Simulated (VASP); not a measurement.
Here is a VASP 6.6.1 calculation.

Contents of POSCAR:

```
BN
1.0
    0.0000000000      2.4137582786      2.4137582786
    2.4137582786      0.0000000000      2.4137582786
    2.4137582786      2.4137582786      0.0000000000
B N
2 2
Direct
    0.0000000000      0.0000000000      0.0000000000
    0.2500000000      0.2500000000      0.2500000000
    0.5000000000      0.5000000000      0.5000000000
    0.7500000000      0.7500000000      0.7500000000
```

Contents of INCAR.step1:

```
ALGO = Normal
EDIFF = 1E-5
EDIFFG = -0.005
ENCUT = 660
GGA = PE
GGA_COMPAT = F
IBRION = 2
ISIF = 3
ISMEAR = 0
LASPH = T
LCHARG = F
LREAL = F
LWAVE = T
NELM = 120
NELMIN = 4
NSW = 100
PREC = Accurate
SIGMA = 0.1
```

INCAR.step2

```
ALGO = Normal
EDIFF = 1E-7
EDIFFG = -0.01
ENCUT = 660
GGA_COMPAT = F
IBRION = 2
ISIF = 3
ISMEAR = 0
ISTART = 1
LASPH = T
LCHARG = F
LMIXTAU = T
LREAL = F
LWAVE = F
METAGGA = R2SCAN
NELM = 120
NELMIN = 4
NSW = 100
PREC = Accurate
SIGMA = 0.1
```

Contents of KPOINTS:

```
k-points
0
Gamma
  16 16 16
```

Potentials or basis: VASP PAW PBE potentials, release 64 (B, N).

Launch:

```console
$ cat potpaw_PBE.64/B/POTCAR potpaw_PBE.64/N/POTCAR > POTCAR
$ cp INCAR.step1 INCAR
$ mpirun -np 1 vasp_std > vasp.out
$ cp INCAR.step2 INCAR
$ mpirun -np 1 vasp_std > vasp.out
```

(1) Predict the band gap on the k mesh.

(2) Predict the space group after relaxing (to 0.1 Å).

(3) What does it give for the relaxed volume?

(4) Predict the relaxed cell.

Results:

(1) zero (bands 8 and 9 overlap by 4.67 eV).

(2) Fd-3m (No. 227).

(3) 7.01 Å³/atom.

(4) a = 3.410 Å, b = 3.410 Å, c = 3.410 Å, α = 60.00°, β = 60.00°, γ = 60.00°.

Caveat: the PAW data sets were made with another functional, which shifts forces and pressure a little.

Cost: the r2SCAN cell relaxation behind this (4 atoms in its input) took 16 min of wall time on one MPI rank of virtual AMD Turin. The host was shared, so the time is rough.
